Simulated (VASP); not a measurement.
# HgGe3S4 (P1) in VASP: single point with PBEsol

Aim: the single point of HgGe3S4 with PBEsol.

Everything below comes from runs of VASP 6.6.1. Logs are shortened: lines on timing, memory, paths and dates and some standing lists are left out, and cuts for length are marked.

### Step 1. The cell of the first run

The typed cell holds 8 atoms: a = 5.408 Å, b = 6.632 Å, c = 6.633 Å, α = 110.97°, β = 110.96°, γ = 115.44°.

### Step 2. Single point, PBEsol

File INCAR:

```
ALGO = Normal
EDIFF = 1E-6
ENCUT = 500
GGA = PS
GGA_COMPAT = F
ISIF = 2
ISMEAR = -1
LASPH = T
LCHARG = F
LREAL = F
LWAVE = F
NBANDS = 49
NELM = 120
PREC = Accurate
SIGMA = 0.05
```

File KPOINTS:

```
k-points
0
Gamma
  4 4 4
```

File POSCAR:

```
HgGe3S4
1.0
   -3.7589723516      2.8463137066      2.6489555727
    3.7575768837     -3.9579528386      3.7682757178
    3.7589133000      3.9603448201     -3.7663198316
Hg Ge S
1 3 4
Direct
    0.0555049608      0.1264860247      0.1591850428
    0.0147502069      0.6217102778      0.6231039958
    0.5094913419     -0.1333929139      0.3858629596
    0.5095107270      0.3536026941     -0.1270908871
    0.4692025816      0.0917448905      0.0609191040
   -0.0598700478      0.3440082560     -0.1739600072
   -0.0560291536     -0.1701516137      0.3440316434
    0.4693277512      0.6383735311      0.6074826759
```

Potentials or basis: VASP PAW PBE potentials, release 64 (Hg, Ge_d, S).

Launch:

```sh
> cat potpaw_PBE.64/Hg/POTCAR potpaw_PBE.64/Ge_d/POTCAR potpaw_PBE.64/S/POTCAR > POTCAR
> mpirun -np 1 vasp_std > vasp.out
```

OUTCAR:

```text
EDIFF = 1E-6
   ENCUT = 500
   GGA = PS
   ISIF = 2
   ISMEAR = -1
   LASPH = T
   LREAL = F
   NELM = 120
   PREC = Accurate

 ion  position               nearest neighbor table
   1  0.056  0.126  0.159-   8 2.62   5 2.62   7 2.64   5 2.88   8 2.89   6 3.07
   2  0.015  0.622  0.623-   5 2.45   8 2.45   6 2.63   7 2.69
   3  0.509  0.867  0.386-   8 2.46   6 2.48   7 2.56
   4  0.510  0.354  0.873-   5 2.46   6 2.48   7 2.56
   5  0.469  0.092  0.061-   2 2.45   4 2.46   1 2.62   1 2.88
   6  0.940  0.344  0.826-   4 2.48   3 2.48   2 2.63   1 3.07
   7  0.944  0.830  0.344-   3 2.56   4 2.56   1 2.64   2 2.69
   8  0.469  0.638  0.607-   2 2.45   3 2.46   1 2.62   1 2.89

  LATTYP: Found a triclinic cell.
 ALAT       =     5.4081734886
 B/A-ratio  =     1.3898390713
 C/A-ratio  =     1.2042518352
 COS(alpha) =     0.0000121885
 COS(beta)  =     0.3929358904
 COS(gamma) =     0.6947589541

  Lattice vectors:

 A1 = (  -3.7589723516,   2.8463137066,   2.6489555727)
 A2 = (  -7.5164901837,  -0.0023919815,  -0.0019558862)
 A3 = (  -0.0013954679,  -1.1116391320,   6.4172312905)

Analysis of symmetry for initial positions (statically):
=====================================================================
 Subroutine PRICEL returns:
 Original cell was already a primitive cell.

 Routine SETGRP: Setting up the symmetry group for a
 triclinic supercell.

 Subroutine GETGRP returns: Found  1 space group operations
 (whereof  1 operations were pure point group operations)
 out of a pool of  2 trial point group operations.

The static configuration has the point symmetry C_1 .

Analysis of symmetry for dynamics (positions and initial velocities):
=====================================================================
 Subroutine PRICEL returns:
 Original cell was already a primitive cell.

 Routine SETGRP: Setting up the symmetry group for a
 triclinic supercell.

 Subroutine GETGRP returns: Found  1 space group operations
 (whereof  1 operations were pure point group operations)
 out of a pool of  2 trial point group operations.

The dynamic configuration has the point symmetry C_1 .

 Subroutine INISYM returns: Found  1 space group operations
 (whereof  1 operations are pure point group operations),
 and found     1 'primitive' translations

----------------------------------------------------------------------------------------

                                     Primitive cell

  volume of cell :     159.4917

  direct lattice vectors                    reciprocal lattice vectors
    -3.758972352  2.846313707  2.648955573    -0.000105052  0.177544454  0.186585953
     3.757576884 -3.957952839  3.768275718     0.132990693  0.026335534  0.160421395
     3.758913300  3.960344820 -3.766319832     0.132985870  0.151221072  0.026224524

  length of vectors
     5.408173489  6.632094435  6.633168577     0.257558463  0.210035970  0.203078261

  position of ions in fractional coordinates (direct lattice)
     0.055504961  0.126486025  0.159185043
     0.014750207  0.621710278  0.623103996
     0.509491342  0.866607086  0.385862960
     0.509510727  0.353602694  0.872909113
     0.469202582  0.091744891  0.060919104
     0.940129952  0.344008256  0.826039993
     0.943970846  0.829848386  0.344031643
     0.469327751  0.638373531  0.607482676

  ion indices of the primitive-cell ions
   primitive index   ion index
                 1           1
                 2           2
                 3           3
                 4           4
                 5           5
                 6           6
                 7           7
                 8           8

----------------------------------------------------------------------------------------

 KPOINTS: k-points

Automatic generation of k-mesh.
 Grid dimensions read from file:
 generate k-points for:    4    4    4

 Generating k-lattice:

  Cartesian coordinates                     Fractional coordinates (reciprocal lattice)
    -0.000026263  0.044386113  0.046646488     0.250000000  0.000000000 -0.000000000
     0.033247673  0.006583883  0.040105349    -0.000000000  0.250000000  0.000000000
     0.033246468  0.037805268  0.006556131     0.000000000  0.000000000  0.250000000

  Length of vectors
     0.064389616  0.052508993  0.050769565

  Shift w.r.t. Gamma in fractional coordinates (k-lattice)
     0.000000000  0.000000000  0.000000000

 Subroutine IBZKPT returns following result:
 ===========================================

 Found     36 irreducible k-points:

 Following reciprocal coordinates:
            Coordinates               Weight
  0.000000  0.000000  0.000000      1.000000
  0.250000  0.000000  0.000000      2.000000
  0.500000  0.000000  0.000000      1.000000
 -0.000000  0.250000  0.000000      2.000000
  0.250000  0.250000  0.000000      2.000000
  0.500000  0.250000  0.000000      2.000000
[... 16 lines left out ...]
 -0.000000 -0.250000  0.250000      2.000000
  0.250000 -0.250000  0.250000      2.000000
 [... further k-points ...]
   k-points           NKPTS =     36   k-points in BZ     NKDIM =     36   number of bands    NBANDS=     49
   number of dos      NEDOS =    301   number of ions     NIONS =      8
   total plane-waves  NPLWV =  92160
   dimension x,y,z NGX =    40 NGY =   48 NGZ =   48
   dimension x,y,z NGXF=    80 NGYF=   96 NGZF=   96
   ions per type =               1   3   4
   NGX,Y,Z   is equivalent  to a cutoff of  12.30, 12.03, 12.03 a.u.
   NGXF,Y,Z  is equivalent  to a cutoff of  24.59, 24.06, 24.06 a.u.
 SYSTEM =  unknown system
   PREC   = accura    normal or accurate (medium, high low for compatibility)
   ISTART =      0    job   : 0-new  1-cont  2-samecut
   ICHARG =      2    charge: 1-file 2-atom 10-const
   ISPIN  =      1    spin polarized calculation?
   LNONCOLLINEAR =      F non collinear calculations
   LSORBIT =      F    spin-orbit coupling
   LASPH  =      T    aspherical Exc in radial PAW
   ENCUT  =  500.0 eV  36.75 Ry    6.06 a.u.   9.86 12.09 12.09*2*pi/ulx,y,z
   NELM   =    120;   NELMIN=  2; NELMDL= -5     # of ELM steps
   EDIFF  = 0.1E-05   stopping-criterion for ELM
   LREAL  =      F    real-space projection
   EDIFFG = 0.1E-04   stopping-criterion for IOM
   NSW    =      0    number of steps for IOM
   IBRION =     -1    ionic relax: 0-MD 1-quasi-New 2-CG
   NFREE  =      0    steps in history (QN), initial steepest desc. (CG)
   ISIF   =      2    stress and relaxation
   ISYM   =      2    0-nonsym 1-usesym 2-fastsym
   POTIM  = 0.5000    time-step for ionic-motion
   TEBEG  =    0.0;   TEEND  =   0.0 temperature during run
   PSTRESS=    0.0 pullay stress
   NELECT =      78.0000    total number of electrons
   NUPDOWN=      -1.0000    fix difference up-down
   EMIN   =  10.00;   EMAX   =-10.00  energy-range for DOS
   EFERMI =   0.00;   METHOD = LEGACY
   ISMEAR =    -1;   SIGMA  =   0.05  broadening in eV -4-tet -1-fermi 0-gaus
   EFERMI_NEDOS =   21; number of points for ismear=-14 and -15
   IALGO  =     38    algorithm
   IMIX   =      4    mixing-type and parameters
     AMIX     =   0.40;   BMIX     =  1.00
     AMIX_MAG =   1.60;   BMIX_MAG =  1.00
  volume/ion in A,a.u.               =      19.94       134.54
  Fermi-wavevector in a.u.,A,eV,Ry     =   1.289814  2.437395 22.634922  1.663620
  Thomas-Fermi vector in A             =   2.421684
   LORBIT       =      0    0 simple, 1 ext, 2 COOP (PROOUT), +10 PAW based schemes
   GGA     = PS    functional components
   LHFCALC =     F    Hartree Fock is set to
   AEXX    =    0.0000 exact exchange contribution
   IVDW    =     0    specifies the selected vdW correction
   LEPSILON=     F    determine dielectric tensor
   LRPA    =     F    only Hartree local field effects (RPA)
 non-spin polarized calculation
  energy-cutoff  :      500.00
  volume of cell :      159.49
 maximum number of plane-waves:      4070
   NGX = 19   NGY = 25   NGZ = 25

 number of electron      78.0000002 magnetization

 Free energy of the ion-electron system (eV)
  ---------------------------------------------------
  ext. energy  EPLUGINS =         0.00000000
  ---------------------------------------------------
  free energy    TOTEN  =       -34.66527379 eV

  energy without entropy =      -34.66133131  energy(sigma->0) =      -34.66330255

 E-fermi :   5.5078     XC(G=0): -10.5842

 val. band max:        5.4501232205   @ k =   0.5000  -0.2500   0.2500
 cond. band min:       5.5453262440   @ k =   0.5000   0.0000   0.0000
 fundamental gap:      0.0952030235
 Fermi energy:         5.5077843466

 k-point     1 :       0.0000    0.0000    0.0000
  band No.  band energies     occupation
      1     -19.3151      2.00000
      2     -19.3029      2.00000
      3     -19.2970      2.00000
      4     -19.2938      2.00000
      5     -19.2880      2.00000
      6     -19.2842      2.00000
[... 41 lines left out ...]
     48      10.9522      0.00000
     49      11.1821      0.00000

 k-point     2 :       0.2500    0.0000    0.0000
  band No.  band energies     occupation
      1     -19.3144      2.00000
      2     -19.3027      2.00000
      3     -19.2963      2.00000
      4     -19.2920      2.00000
      5     -19.2874      2.00000
      6     -19.2834      2.00000
[... 41 lines left out ...]
     48       9.8975      0.00000
     49      10.2969      0.00000

 k-point     3 :       0.5000    0.0000    0.0000
  band No.  band energies     occupation
      1     -19.3137      2.00000
      2     -19.3026      2.00000
      3     -19.2956      2.00000
      4     -19.2906      2.00000
      5     -19.2873      2.00000
      6     -19.2849      2.00000
[... 41 lines left out ...]
     48       8.5610      0.00000
     49      10.0334      0.00000

 k-point     4 :      -0.0000    0.2500    0.0000
  band No.  band energies     occupation
      1     -19.3149      2.00000
      2     -19.3030      2.00000
      3     -19.2969      2.00000
      4     -19.2920      2.00000
      5     -19.2872      2.00000
      6     -19.2834      2.00000
[... 977 lines left out ...]
     48       9.5491      0.00000
     49       9.7800      0.00000

 k-point    23 :      -0.0000   -0.2500    0.2500
  band No.  band energies     occupation
      1     -19.3155      2.00000
      2     -19.3033      2.00000
      3     -19.2975      2.00000
      4     -19.2932      2.00000
      5     -19.2882      2.00000
      6     -19.2840      2.00000
[... 41 lines left out ...]
     48      10.7105      0.00000
     49      11.4386      0.00000

 k-point    24 :       0.2500   -0.2500    0.2500
  band No.  band energies     occupation
      1     -19.3144      2.00000
      2     -19.3028      2.00000
      3     -19.2967      2.00000
      4     -19.2909      2.00000
      5     -19.2876      2.00000
      6     -19.2842      2.00000
[... 41 lines left out ...]
     48       9.8604      0.00000
     49      10.1686      0.00000

 [... further k-points ...]
[... 5 lines left out ...]
  --------------------------------------------------------------------------------------
  -------------------------------------------------------------------------------------
  Total        0.0848194      0.1297542      0.0533039     -0.0102719      0.0272034     -0.0049884
  in kB        0.8520558      1.3034489      0.5354655     -0.1031871      0.2732728     -0.0501115
  external PRESSURE =       0.8969901 kB  Pullay stress =       0.0000000 kB

 VOLUME and BASIS-vectors are now :
 -----------------------------------------------------------------------------
  energy-cutoff  :      500.00
  volume of cell :      159.49
      direct lattice vectors                 reciprocal lattice vectors
    -3.758972352  2.846313707  2.648955573    -0.000105052  0.177544454  0.186585953
     3.757576884 -3.957952839  3.768275718     0.132990693  0.026335534  0.160421395
     3.758913300  3.960344820 -3.766319832     0.132985870  0.151221072  0.026224524

 POSITION                                       TOTAL-FORCE (eV/Angst)
 -----------------------------------------------------------------------------------
      0.86500      0.28779      0.02412        -0.000090     -0.012975      0.006957
      4.62287      0.04899      0.03504        -0.000539     -0.006256     -0.005419
      2.79160     -0.45167      3.16195        -0.001167     -0.008823     -0.001827
      2.69464      3.50771     -0.60551         0.002186     -0.009570     -0.000787
     -1.18999      1.21364      1.35918        -0.006909      0.006730      0.008447
      0.86373      4.58574      0.67555         0.000034      0.002647      0.002482
      0.86304      0.76482      4.33190         0.000060      0.021477     -0.017636
      2.91802      1.21504      1.36082         0.006425      0.006771      0.007784
 -----------------------------------------------------------------------------------
    total drift:                                0.000156      0.001486      0.000005

  FREE ENERGIE OF THE ION-ELECTRON SYSTEM (eV)
  ---------------------------------------------------
  free  energy   TOTEN  =       -34.6652737915 eV

  energy  without entropy=      -34.6613313128  energy(sigma->0) =      -34.66330255
```

Wall time 6 min (1 thread of Intel Xeon 8481C, shared host); peak memory 0.43 GiB.

What came out:

```yaml
Free_energy: -34.6653 eV
Pressure: 0.1 GPa
Largest_force: 0.028 eV/Å
Band_gap_on_the_k_mesh: zero (bands 39 and 40 overlap by 0.85 eV)
```

Forces on the atoms (eV/Å):
```
Hg   0.000 -0.013  0.007
Ge  -0.001 -0.006 -0.005
Ge  -0.001 -0.009 -0.002
Ge   0.002 -0.010 -0.001
S   -0.007  0.007  0.008
S    0.000  0.003  0.002
S    0.000  0.021 -0.018
S    0.006  0.007  0.008
```

Levels at points of the mesh, in eV from the Fermi level:
| k point | band 36 | band 37 | band 38 | band 39 | band 40 | band 41 | band 42 | band 43 |
| --- | --- | --- | --- | --- | --- | --- | --- | --- |
| (0.00, 0.00, 0.00) | -2.47 | -2.22 | -2.21 | -1.36 | 0.28 | 2.00 | 2.69 | 2.81 |
| (0.50, 0.00, 0.00) | -1.25 | -0.52 | 0.04 | 0.26 | 0.56 | 0.79 | 1.16 | 1.40 |
| (0.00, 0.50, 0.00) | -2.50 | -1.33 | -1.23 | -0.88 | 0.91 | 1.75 | 1.83 | 2.20 |
| (0.50, 0.50, 0.00) | -2.50 | -1.43 | -1.11 | -0.78 | 0.93 | 1.59 | 2.02 | 2.27 |
| (0.00, 0.00, 0.50) | -2.50 | -1.43 | -1.12 | -0.78 | 0.93 | 1.59 | 2.02 | 2.27 |
| (0.50, 0.00, 0.50) | -2.50 | -1.33 | -1.23 | -0.87 | 0.91 | 1.75 | 1.83 | 2.20 |
| (0.00, 0.50, 0.50) | -3.41 | -2.95 | -2.76 | -1.92 | -0.34 | 2.49 | 2.93 | 3.08 |
| (0.50, 0.50, 0.50) | -1.17 | -0.84 | -0.47 | 0.14 | 0.59 | 0.92 | 1.29 | 1.51 |

Caveat: the PAW data sets were made with another functional, which shifts forces and pressure a little; spin-orbit coupling is left out, which moves the levels of the heavy elements.

The gap in the log of VASP goes by the Fermi energy; the results here count the filled bands.